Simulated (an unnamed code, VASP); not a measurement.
## SnO3 in VASP and in the unnamed code

```
Sn O
1.0
    -1.88074    1.88074    4.28820
     1.88074   -1.88074    4.28820
     1.88074    1.88074   -4.28820
Sn O
1 3
Direct
  0.00000 0.00000 0.00000
  0.75000 0.25000 0.50000
  0.25000 0.75000 0.50000
  0.50000 0.50000 0.00000
```

Change from the starting cell: species swapped into the Sc3Pb type (I4/mmm, No. 139).

Alike in both runs: task relaxation of cell and atoms; functional PBE; k mesh 6 × 6 × 6; occupations gaussian, width 0.1 eV; no spin polarisation.

|  | VASP | unnamed code |
| --- | --- | --- |
| version | VASP 6.6.1 | unnamed code |
| potentials or method | VASP PAW PBE potentials, release 64 (Sn_d, O), cutoff 600 eV | scalar-relativistic, plane waves, PAW |
| valence electrons in the cell | 32 | 32 |

```tsv
	VASP	unnamed code	unnamed code less VASP
gap on the k mesh at the Fermi level, each at its own relaxed structure (eV)	none	none	-
relaxed volume (Å³/atom)	10.21	10.22	+0.009
relaxed cell length with the largest relative difference (Å)	4.746	4.760	+0.0139
```

A gap of «none» marks a metal or a gap that the smearing closes.

The k mesh is coarse, so the values compare programs but aren't converged. Noted on VASP's run: the volume moved by over 15 %.

Run times:

- unnamed code: 25 s of wall time on 1 thread of an Intel Xeon Platinum 8375C (Ice Lake), started by `dft run input.yaml --threads 1 --pin off --max-ram 2560MiB --backend cpu --events-out ev --progress --plain --runs-dir out`.

Each time is that of a single run on a shared host, so it is rough. The unnamed code's time covers its whole relaxation, of 12 steps. The unnamed code was a development build.
